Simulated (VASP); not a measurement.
ZnS, 4 atoms in the cell. It takes space group P6_3mc (No. 186, hexagonal). Conventional cell: a = 3.769 Å, b = 3.769 Å, c = 6.184 Å, α = 90.00°, β = 90.00°, γ = 120.00°. Zn (site symmetry 3m) has 4 S at 2.31 Å within 3.1 Å. S (site symmetry 3m) has 4 Zn at 2.31 Å within 3.1 Å.  This cell differs from its parent crystal: strained cell.

- Program: VASP 6.6.1
- Task: single point
- Functional: r2SCAN
- Potentials or basis: VASP PAW PBE potentials, release 64 (Zn, S)
- Cutoff: 550 eV
- k mesh: 6 × 6 × 4
- Occupations: gaussian, width 0.02 eV
- Spin: no spin polarisation
- Dipole correction: no
- Further INCAR settings: ALGO = Normal; EDIFF = 1e-06; NBANDS = 26

Potentials or basis: VASP PAW PBE potentials, release 64 (Zn, S).

Command:

```console
$ cat potpaw_PBE.64/Zn/POTCAR potpaw_PBE.64/S/POTCAR > POTCAR
$ cp INCAR.step1 INCAR
$ mpirun -np 1 vasp_std > vasp.out
$ cp INCAR.step2 INCAR
$ mpirun -np 1 vasp_std > vasp.out
```

Hardware: 1 thread of Intel Xeon 8481C, on a shared host.

Estimate the wall time of this run.

Run time: 2.9 min on 1 thread of Intel Xeon 8481C, on a shared host, peak memory 0.22 GiB. Counts: k points 21.
